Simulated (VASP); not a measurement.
# InP (Imm2) in VASP: further runs

InP is run at these levels: LDA; tasks: single point.

All numbers are computed with VASP 6.6.1; they aren't measurements. Logs are shortened: lines on timing, memory, paths and dates and some standing lists are left out, and cuts for length are marked.

**1. The cell of the first run**

Symmetry: Imm2, No. 44, orthorhombic system. The conventional cell has a = 4.093 Å, b = 4.196 Å, c = 5.861 Å, α = 90.00°, β = 90.00°, γ = 90.00°. In (site symmetry mm2) has 4 P at 2.52 to 2.56 Å within 3.3 Å. Within 3.3 Å of P (site symmetry mm2) lie 4 In at 2.52 to 2.56 Å.

**2. Single point, LDA (strain +0.0250 x Voigt [0, 0, 0, 0, 1, 0])**

File INCAR:

```
SYSTEM = InP
  ALGO = Normal
  EDIFF = 1E-6
  ENCUT = 500
  GGA = CA
  GGA_COMPAT = .FALSE.
  ISIF = 2
  ISMEAR = 0
  LASPH = .TRUE.
  LCHARG = .FALSE.
  LREAL = .FALSE.
  LWAVE = .FALSE.
  NBANDS = 16
  NELM = 120
  PREC = Accurate
  SIGMA = 0.05
```

File KPOINTS:

```
k-points
0
G
  4 4 4
  0 0 0
```

File POSCAR:

```
InP
1.0
    0.0366312500      2.9305000000      2.9305000000
    2.9671312500      0.0000000000      2.9671312500
    2.9305000000      2.9305000000      0.0366312500
In P
1 1
Direct
    0.0000000000      0.0000000000      0.0000000000
    0.7500000000      0.7500000000      0.7500000000
```

Potentials or basis: VASP PAW LDA potentials, release 64 (In_d, P).

Started as:

```
> cat potpaw_LDA.64/In_d/POTCAR potpaw_LDA.64/P/POTCAR > POTCAR
> mpirun -np 1 vasp_std > vasp.out
```

OUTCAR:

```text
SYSTEM = InP
   EDIFF = 1E-6
   ENCUT = 500
   GGA = CA
   ISIF = 2
   ISMEAR = 0
   LASPH = .TRUE.
   LREAL = .FALSE.
   NELM = 120
   PREC = Accurate

 ion  position               nearest neighbor table
   1  0.000  0.000  0.000-   2 2.52   2 2.52   2 2.56   2 2.56
   2  0.750  0.750  0.750-   1 2.52   1 2.52   1 2.56   1 2.56

  LATTYP: Found a body centered orthorhombic cell.
 ALAT       =     4.0925484340
 B/A-ratio  =     1.0253164557
 C/A-ratio  =     1.4321149999

  Lattice vectors:

 A1 = (   0.0366312500,  -2.9305000000,   2.9305000000)
 A2 = (  -0.0366312500,  -2.9305000000,  -2.9305000000)
 A3 = (   2.9305000000,   2.9305000000,   0.0366312500)

Analysis of symmetry for initial positions (statically):
=====================================================================
 Subroutine PRICEL returns:
 Original cell was already a primitive cell.

 Routine SETGRP: Setting up the symmetry group for a
 body centered orthorhombic supercell.

 Subroutine GETGRP returns: Found  4 space group operations
 (whereof  4 operations were pure point group operations)
 out of a pool of  8 trial point group operations.

The static configuration has the point symmetry C_2v.

Analysis of symmetry for dynamics (positions and initial velocities):
=====================================================================
 Subroutine PRICEL returns:
 Original cell was already a primitive cell.

 Routine SETGRP: Setting up the symmetry group for a
 body centered orthorhombic supercell.

 Subroutine GETGRP returns: Found  4 space group operations
 (whereof  4 operations were pure point group operations)
 out of a pool of  8 trial point group operations.

The dynamic configuration has the point symmetry C_2v.

 Subroutine INISYM returns: Found  4 space group operations
 (whereof  4 operations are pure point group operations),
 and found     1 'primitive' translations

----------------------------------------------------------------------------------------

                                     Primitive cell

  volume of cell :      50.3254

  direct lattice vectors                    reciprocal lattice vectors
     0.036631250  2.930500000  2.930500000    -0.172779087  0.170619348  0.172779087
     2.967131250  0.000000000  2.967131250     0.168512937 -0.170619348  0.168512937
     2.930500000  2.930500000  0.036631250     0.172779087  0.170619348 -0.172779087

  length of vectors
     4.144514730  4.196157255  4.144514730     0.298020448  0.293094151  0.298020448

  position of ions in fractional coordinates (direct lattice)
     0.000000000  0.000000000  0.000000000
     0.750000000  0.750000000  0.750000000

  ion indices of the primitive-cell ions
   primitive index   ion index
                 1           1
                 2           2

----------------------------------------------------------------------------------------

 KPOINTS: k-points

Automatic generation of k-mesh.
 Grid dimensions read from file:
 generate k-points for:    4    4    4

 Generating k-lattice:

  Cartesian coordinates                     Fractional coordinates (reciprocal lattice)
    -0.043194772  0.042654837  0.043194772     0.250000000  0.000000000  0.000000000
     0.042128234 -0.042654837  0.042128234     0.000000000  0.250000000  0.000000000
     0.043194772  0.042654837 -0.043194772     0.000000000  0.000000000  0.250000000

  Length of vectors
     0.074505112  0.073273538  0.074505112

  Shift w.r.t. Gamma in fractional coordinates (k-lattice)
     0.000000000  0.000000000  0.000000000

 Subroutine IBZKPT returns following result:
 ===========================================

 Found     18 irreducible k-points:

 Following reciprocal coordinates:
            Coordinates               Weight
  0.000000  0.000000  0.000000      1.000000
  0.250000  0.000000  0.000000      4.000000
  0.500000  0.000000  0.000000      2.000000
 -0.000000  0.250000 -0.000000      4.000000
  0.250000  0.250000  0.000000      4.000000
  0.500000  0.250000  0.000000      8.000000
[... 10 lines left out ...]
  0.500000 -0.250000  0.250000      4.000000
  0.500000  0.000000  0.500000      1.000000
   k-points           NKPTS =     18   k-points in BZ     NKDIM =     18   number of bands    NBANDS=     16
   number of dos      NEDOS =    301   number of ions     NIONS =      2
   total plane-waves  NPLWV =  28800
   dimension x,y,z NGX =    30 NGY =   32 NGZ =   30
   dimension x,y,z NGXF=    60 NGYF=   64 NGZF=   60
   ions per type =               1   1
   NGX,Y,Z   is equivalent  to a cutoff of  12.03, 12.68, 12.03 a.u.
   NGXF,Y,Z  is equivalent  to a cutoff of  24.07, 25.36, 24.07 a.u.
 SYSTEM =  InP
   PREC   = accura    normal or accurate (medium, high low for compatibility)
   ISTART =      0    job   : 0-new  1-cont  2-samecut
   ICHARG =      2    charge: 1-file 2-atom 10-const
   ISPIN  =      1    spin polarized calculation?
   LNONCOLLINEAR =      F non collinear calculations
   LSORBIT =      F    spin-orbit coupling
   LASPH  =      T    aspherical Exc in radial PAW
   ENCUT  =  500.0 eV  36.75 Ry    6.06 a.u.   7.56  7.65  7.56*2*pi/ulx,y,z
   NELM   =    120;   NELMIN=  2; NELMDL= -5     # of ELM steps
   EDIFF  = 0.1E-05   stopping-criterion for ELM
   LREAL  =      F    real-space projection
   EDIFFG = 0.1E-04   stopping-criterion for IOM
   NSW    =      0    number of steps for IOM
   IBRION =     -1    ionic relax: 0-MD 1-quasi-New 2-CG
   NFREE  =      0    steps in history (QN), initial steepest desc. (CG)
   ISIF   =      2    stress and relaxation
   ISYM   =      2    0-nonsym 1-usesym 2-fastsym
   POTIM  = 0.5000    time-step for ionic-motion
   TEBEG  =    0.0;   TEEND  =   0.0 temperature during run
   PSTRESS=    0.0 pullay stress
   NELECT =      18.0000    total number of electrons
   NUPDOWN=      -1.0000    fix difference up-down
   EMIN   =  10.00;   EMAX   =-10.00  energy-range for DOS
   EFERMI =   0.00;   METHOD = LEGACY
   ISMEAR =     0;   SIGMA  =   0.05  broadening in eV -4-tet -1-fermi 0-gaus
   EFERMI_NEDOS =   21; number of points for ismear=-14 and -15
   IALGO  =     38    algorithm
   IMIX   =      4    mixing-type and parameters
     AMIX     =   0.40;   BMIX     =  1.00
     AMIX_MAG =   1.60;   BMIX_MAG =  1.00
  volume/ion in A,a.u.               =      25.16       169.81
[... 36 lines left out ...]
      2      -9.1834      2.00000
      3      -9.1757      2.00000
      4      -9.0297      2.00000
      5      -9.0294      2.00000
      6      -6.4973      2.00000
[... 8 lines left out ...]
     15      14.4835      0.00000
     16      14.4883      0.00000

 k-point     2 :       0.2500    0.0000    0.0000
  band No.  band energies     occupation
      1      -9.2509      2.00000
      2      -9.1578      2.00000
      3      -9.1516      2.00000
      4      -9.0278      2.00000
      5      -9.0267      2.00000
      6      -5.7954      2.00000
[... 8 lines left out ...]
     15      13.5759      0.00000
     16      13.8727      0.00000

 k-point     3 :       0.5000    0.0000    0.0000
  band No.  band energies     occupation
      1      -9.3086      2.00000
      2      -9.1407      2.00000
      3      -9.1367      2.00000
      4      -9.0164      2.00000
      5      -9.0137      2.00000
      6      -4.6795      2.00000
[... 8 lines left out ...]
     15      15.5442      0.00000
     16      15.7577      0.00000

 k-point     4 :      -0.0000    0.2500   -0.0000
  band No.  band energies     occupation
      1      -9.2376      2.00000
      2      -9.1661      2.00000
      3      -9.1585      2.00000
      4      -9.0276      2.00000
      5      -9.0259      2.00000
      6      -5.8307      2.00000
[... 8 lines left out ...]
     15      13.6770      0.00000
     16      13.9633      0.00000

 k-point     5 :       0.2500    0.2500    0.0000
  band No.  band energies     occupation
      1      -9.2840      2.00000
      2      -9.1308      2.00000
      3      -9.1300      2.00000
      4      -9.0536      2.00000
      5      -9.0119      2.00000
      6      -5.5876      2.00000
[... 8 lines left out ...]
     15      15.0197      0.00000
     16      16.8875      0.00000

 k-point     6 :       0.5000    0.2500    0.0000
  band No.  band energies     occupation
      1      -9.3269      2.00000
      2      -9.1175      2.00000
      3      -9.1055      2.00000
      4      -9.0503      2.00000
      5      -9.0069      2.00000
      6      -4.4379      2.00000
[... 8 lines left out ...]
     15      15.8494      0.00000
     16      16.9393      0.00000

 k-point     7 :      -0.2500    0.2500   -0.0000
  band No.  band energies     occupation
      1      -9.2936      2.00000
      2      -9.1378      2.00000
      3      -9.1264      2.00000
      4      -9.0311      2.00000
      5      -9.0246      2.00000
      6      -4.8770      2.00000
[... 8 lines left out ...]
     15      15.2320      0.00000
     16      16.7876      0.00000

 k-point     8 :      -0.0000    0.5000   -0.0000
  band No.  band energies     occupation
      1      -9.2908      2.00000
      2      -9.1501      2.00000
      3      -9.1445      2.00000
      4      -9.0180      2.00000
      5      -9.0150      2.00000
      6      -4.7959      2.00000
[... 8 lines left out ...]
     15      15.4716      0.00000
     16      15.7290      0.00000

 k-point     9 :       0.2500    0.5000   -0.0000
  band No.  band energies     occupation
      1      -9.3182      2.00000
      2      -9.1227      2.00000
      3      -9.1077      2.00000
      4      -9.0505      2.00000
      5      -9.0092      2.00000
      6      -4.5096      2.00000
[... 8 lines left out ...]
     15      15.6608      0.00000
     16      16.8309      0.00000
[... 58 lines left out ...]
 k-point    13 :      -0.2500    0.0000    0.2500
  band No.  band energies     occupation
      1      -9.3015      2.00000
      2      -9.1357      2.00000
      3      -9.1197      2.00000
      4      -9.0336      2.00000
      5      -9.0221      2.00000
      6      -4.8199      2.00000
[... 8 lines left out ...]
     15      15.4834      0.00000
     16      16.9319      0.00000

 k-point    14 :       0.2500    0.5000    0.2500
  band No.  band energies     occupation
      1      -9.2859      2.00000
      2      -9.1369      2.00000
      3      -9.1362      2.00000
      4      -9.0284      2.00000
      5      -9.0272      2.00000
      6      -4.9323      2.00000
[... 8 lines left out ...]
     15      14.9860      0.00000
     16      16.6215      0.00000

 k-point    15 :      -0.2500    0.5000    0.2500
  band No.  band energies     occupation
      1      -9.3316      2.00000
      2      -9.1215      2.00000
      3      -9.0853      2.00000
      4      -9.0510      2.00000
      5      -9.0141      2.00000
      6      -3.9767      2.00000
[... 8 lines left out ...]
     15      16.2227      0.00000
     16      16.9177      0.00000

 k-point    16 :       0.2500   -0.2500    0.2500
  band No.  band energies     occupation
      1      -9.3205      2.00000
      2      -9.1161      2.00000
      3      -9.1137      2.00000
      4      -9.0506      2.00000
      5      -9.0073      2.00000
      6      -4.5071      2.00000
[... 8 lines left out ...]
     15      15.8201      0.00000
     16      16.9802      0.00000

 k-point    17 :       0.5000   -0.2500    0.2500
  band No.  band energies     occupation
      1      -9.3306      2.00000
      2      -9.1237      2.00000
      3      -9.0841      2.00000
      4      -9.0508      2.00000
      5      -9.0144      2.00000
      6      -3.9803      2.00000
[... 8 lines left out ...]
     15      16.3007      0.00000
     16      16.8647      0.00000

 k-point    18 :       0.5000    0.0000    0.5000
  band No.  band energies     occupation
      1      -9.3648      2.00000
      2      -9.0870      2.00000
      3      -9.0826      2.00000
      4      -9.0666      2.00000
      5      -8.9938      2.00000
      6      -4.0659      2.00000
[... 8 lines left out ...]
     15      15.8247      0.00000
     16      16.7610      0.00000

------------------------ aborting loop because EDIFF is reached ----------------------------------------

  FORCE on cell =-STRESS in cart. coord.  units (eV):
  Direction    XX          YY          ZZ          XY          YZ          ZX
  --------------------------------------------------------------------------------------
  -------------------------------------------------------------------------------------
  Total       -0.2949557     -0.3012445     -0.2949557      0.0000000      0.0000000     -0.5256158
  in kB       -9.3903130     -9.5905245     -9.3903130      0.0000000      0.0000000    -16.7336875
  external PRESSURE =      -9.4570502 kB  Pullay stress =       0.0000000 kB

 VOLUME and BASIS-vectors are now :
 -----------------------------------------------------------------------------
  energy-cutoff  :      500.00
  volume of cell :       50.33
      direct lattice vectors                 reciprocal lattice vectors
     0.036631250  2.930500000  2.930500000    -0.172779087  0.170619348  0.172779087
     2.967131250  0.000000000  2.967131250     0.168512937 -0.170619348  0.168512937
     2.930500000  2.930500000  0.036631250     0.172779087  0.170619348 -0.172779087

 POSITION                                       TOTAL-FORCE (eV/Angst)
 -----------------------------------------------------------------------------------
      0.00000      0.00000      0.00000         0.000000     -0.185530     -0.000000
      4.45070      4.39575      4.45070         0.000000      0.185530      0.000000
 -----------------------------------------------------------------------------------
    total drift:                                0.000000     -0.000094      0.000000

  FREE ENERGIE OF THE ION-ELECTRON SYSTEM (eV)
  ---------------------------------------------------
  free  energy   TOTEN  =        -9.5426015275 eV

  energy  without entropy=       -9.5426015275  energy(sigma->0) =       -9.54260153
```

Run time: 7.4 s. Hardware: 1 thread of Intel Xeon 6975P-C (Granite Rapids), shared host; peak memory 0.15 GiB.

Results:

```yaml
Free_energy: -9.5426 eV
Pressure: -0.9 GPa
Largest_force: 0.186 eV/Å
Band_gap_on_the_k_mesh: 0.45 eV, direct
```

Forces on the atoms (eV/Å):
```
In   0.000 -0.186  0.000
P    0.000  0.186  0.000
```

Caveat: the k points lie up to 0.47 Å⁻¹ apart; the cell differs from its parent crystal (strain +0.0250 x Voigt [0, 0, 0, 0, 1, 0]); spin-orbit coupling is left out, which moves the levels of the heavy elements.

**3. Single point, LDA (strain +0.0150 x Voigt [0, 0, 0, 0, 1, 0])**

File INCAR:

```
SYSTEM = InP
PREC     = Accurate       ! precision mode
ENCUT    = 500            ! plane-wave cutoff, eV
EDIFF    = 1E-6           ! SCF threshold, eV
ISMEAR   = 0              ! smearing method
SIGMA    = 0.05           ! smearing width, eV
LREAL    = .False.        ! projectors in reciprocal space
LASPH    = .True.         ! aspherical terms in the spheres
NELM     = 120            ! most SCF steps
ALGO     = Normal         ! electronic algorithm
ISIF     = 2              ! what is computed and relaxed
LWAVE    = .False.        ! write WAVECAR
LCHARG   = .False.        ! write CHGCAR
GGA      = CA             ! functional
NBANDS   = 16             ! bands
GGA_COMPAT= .False.
```

File KPOINTS:

```
Automatic mesh
0
Gamma
  4 4 4
  0 0 0
```

File POSCAR:

```
InP
1.0
    0.0219787500      2.9305000000      2.9305000000
    2.9524787500      0.0000000000      2.9524787500
    2.9305000000      2.9305000000      0.0219787500
In P
1 1
Direct
    0.0000000000      0.0000000000      0.0000000000
    0.7500000000      0.7500000000      0.7500000000
```

Potentials or basis: VASP PAW LDA potentials, release 64 (In_d, P).

Started as:

```
> cat potpaw_LDA.64/In_d/POTCAR potpaw_LDA.64/P/POTCAR > POTCAR
> mpirun -np 1 vasp_std > vasp.out
```

Run time: 9.6 s. Hardware: 1 thread of Intel Xeon 6975P-C (Granite Rapids), shared host; peak memory 0.15 GiB.

The run converged. Its results:

| Property | Result |
| --- | --- |
| Free energy | -9.5468 eV |
| Pressure | -1.0 GPa |
| Largest force | 0.111 eV/Å |
| Band gap on the k mesh | 0.47 eV, direct |

Forces on the atoms (eV/Å):
```
In   0.000 -0.111  0.000
P    0.000  0.111  0.000
```

Stress tensor (GPa, compression positive):
```
-0.99  0.00 -1.00
 0.00 -0.99  0.00
-1.00  0.00 -0.99
```

Levels at points of the mesh, in eV from the valence-band top:
| k point | band 5 | band 6 | band 7 | band 8 | band 9 | band 10 | band 11 | band 12 | band 13 | band 14 |
| --- | --- | --- | --- | --- | --- | --- | --- | --- | --- | --- |
| (0.00, 0.00, 0.00) | -14.11 | -11.58 | -0.04 | -0.02 | 0.00 | 0.47 | 3.81 | 3.91 | 4.00 | 8.22 |
| (0.50, 0.00, 0.00) | -14.09 | -9.78 | -5.89 | -1.05 | -1.05 | 1.23 | 4.57 | 4.67 | 6.84 | 9.19 |
| (0.00, 0.50, 0.00) | -14.09 | -9.85 | -5.87 | -0.99 | -0.99 | 1.32 | 4.62 | 4.73 | 6.84 | 9.18 |
| (0.50, 0.50, 0.00) | -14.07 | -9.14 | -5.91 | -2.39 | -2.39 | 1.53 | 2.07 | 8.92 | 9.38 | 9.43 |
| (0.50, 0.00, 0.50) | -14.07 | -9.14 | -5.91 | -2.46 | -2.33 | 1.52 | 2.09 | 8.96 | 9.38 | 9.39 |

Caveat: the k points lie up to 0.47 Å⁻¹ apart; the cell differs from its parent crystal (strain +0.0150 x Voigt [0, 0, 0, 0, 1, 0]); spin-orbit coupling is left out, which moves the levels of the heavy elements.

**4. Single point, LDA (strain +0.0050 x Voigt [0, 0, 0, 0, 1, 0])**

File INCAR:

```
PREC = Accurate ; ENCUT = 500
EDIFF = 1E-6 ; ISMEAR = 0
SIGMA = 0.05 ; LREAL = F
LASPH = T ; NELM = 120
ALGO = Normal ; ISIF = 2
LWAVE = F ; LCHARG = F
NBANDS = 16 ; GGA_COMPAT = F
```

File KPOINTS:

```
regular mesh
0
Gamma
  4 4 4
```

File POSCAR:

```
InP
1.0
    0.0073262500      2.9305000000      2.9305000000
    2.9378262500      0.0000000000      2.9378262500
    2.9305000000      2.9305000000      0.0073262500
In P
1 1
Direct
    0.0000000000      0.0000000000      0.0000000000
    0.7500000000      0.7500000000      0.7500000000
```

Started as:

```
> cat potpaw_LDA.64/In_d/POTCAR potpaw_LDA.64/P/POTCAR > POTCAR
> mpirun -np 1 vasp_std > vasp.out
```

Wall time 7.6 s (1 thread of Intel Xeon 6975P-C (Granite Rapids), shared host); peak memory 0.14 GiB.

The run converged. Its results:

```
Free energy            : -9.5488 eV
Pressure               : -1.0 GPa
Largest force          : 0.037 eV/Å
Band gap on the k mesh : 0.48 eV, direct
```

Forces in eV/Å, atoms in the order of the input:
```
In   0.000 -0.037  0.000
P    0.000  0.037  0.000
```

Stress tensor (GPa, compression positive):
```
-1.01  0.00 -0.33
 0.00 -1.01  0.00
-0.33  0.00 -1.01
```

Levels at points of the mesh, in eV from the valence-band top:
| k point | band 5 | band 6 | band 7 | band 8 | band 9 | band 10 | band 11 | band 12 | band 13 | band 14 |
| --- | --- | --- | --- | --- | --- | --- | --- | --- | --- | --- |
| (0.00, 0.00, 0.00) | -14.09 | -11.56 | -0.01 | -0.01 | 0.00 | 0.48 | 3.89 | 3.92 | 3.95 | 8.24 |
| (0.50, 0.00, 0.00) | -14.08 | -9.79 | -5.87 | -1.01 | -1.01 | 1.27 | 4.64 | 4.67 | 6.86 | 9.20 |
| (0.00, 0.50, 0.00) | -14.08 | -9.81 | -5.86 | -0.99 | -0.99 | 1.31 | 4.65 | 4.69 | 6.86 | 9.20 |
| (0.50, 0.50, 0.00) | -14.06 | -9.13 | -5.90 | -2.38 | -2.38 | 1.55 | 2.09 | 8.97 | 9.40 | 9.40 |
| (0.50, 0.00, 0.50) | -14.06 | -9.13 | -5.90 | -2.40 | -2.36 | 1.55 | 2.09 | 8.98 | 9.40 | 9.40 |

Caveat: the k points lie up to 0.46 Å⁻¹ apart; the cell differs from its parent crystal (strain +0.0050 x Voigt [0, 0, 0, 0, 1, 0]); spin-orbit coupling is left out, which moves the levels of the heavy elements.

**5. Summary**

```csv
cell,gap on the mesh (eV),pressure (GPa),largest force (eV/Å)
"a = 4.145, b = 4.196 Å, angles 59.6, 59.2, 59.6°, 2 atoms",0.45,-0.9,0.19
"a = 4.144, b = 4.175 Å, angles 59.8, 59.5, 59.8°, 2 atoms",0.47,-1.0,0.11
"a = 4.144, b = 4.155 Å, angles 59.9, 59.8, 59.9°, 2 atoms",0.48,-1.0,0.04
```

Alike in all rows: task single point; level LDA; potentials or basis VASP PAW LDA potentials, release 64 (In_d, P); no spin polarisation; k mesh 4 × 4 × 4; cutoff (eV) 500; smearing gaussian 0.05 eV.

Caveats: all runs use coarse meshes; spin-orbit coupling is left out, which moves the levels of the heavy elements.

Absolute energies hang on the potentials; compare differences alone.
